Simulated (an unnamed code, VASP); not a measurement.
**Sc4Al in VASP and in the unnamed code**

```
Sc Al
1.0
     3.25911    0.00000    0.00000
    -1.62955    2.82247    0.00000
     0.00000    0.00000   25.21612
Sc Al
8 2
Cartesian
  0.0000 1.8816 16.5476
  0.0000 1.8816 21.2766
  0.0000 1.8816 1.2934
  0.0000 1.8816 11.3146
  1.6296 0.9408 23.9227
  1.6296 0.9408 3.9395
  1.6296 0.9408 8.6685
  1.6296 0.9408 13.9015
  0.0000 1.8816 6.3040
  1.6296 0.9408 18.9121
```

Alike in both runs: task relaxation of cell and atoms; functional PBE; k mesh 12 × 12 × 2; occupations gaussian, width 0.1 eV; no spin polarisation.

```csv
,VASP,unnamed code
version,VASP 6.6.1,unnamed code
potentials or method,"VASP PAW PBE potentials, release 64 (Sc_sv, Al)","scalar-relativistic, plane waves, PAW"
plane-wave cutoff (eV),600,420
valence electrons in the cell,94,94
```

The unnamed code gave:

| Property | Result |
| --- | --- |
| gap on the k mesh at the Fermi level, each at its own relaxed structure (eV) | none |
| relaxed volume (Å³/atom) | 23.24 |
| relaxed length of the cell vector where the two differ most in proportion (Å) | 25.318 |

Task: What did VASP give for the same quantities?

Result: gap on the k mesh at the Fermi level, each at its own relaxed structure (eV): none; relaxed volume (Å³/atom): 23.27; relaxed length of the cell vector where the two differ most in proportion (Å): 25.328.

A gap of «none» marks a metal or a gap that the smearing closes.

How long it took:

|  | VASP | unnamed code |
| --- | --- | --- |
| wall time | not given | 52 s |
| run on | 2 cores (one MPI rank each) | 1 thread |
| processor | Intel Xeon 6975P-C (Granite Rapids) | AMD EPYC 9R45 (Zen 5) |
| launch command | `mpirun -np 2 vasp_std > vasp.out` | `dft run input.yaml --threads 1 --pin off --max-ram 2560MiB --backend cpu --events-out ev --progress --plain --runs-dir out` |

Each time is that of a single run on a host shared with other jobs, which can slow it. The unnamed code's time covers its whole relaxation, of 4 steps. The unnamed code was a development build. These times show the scale of the cost.
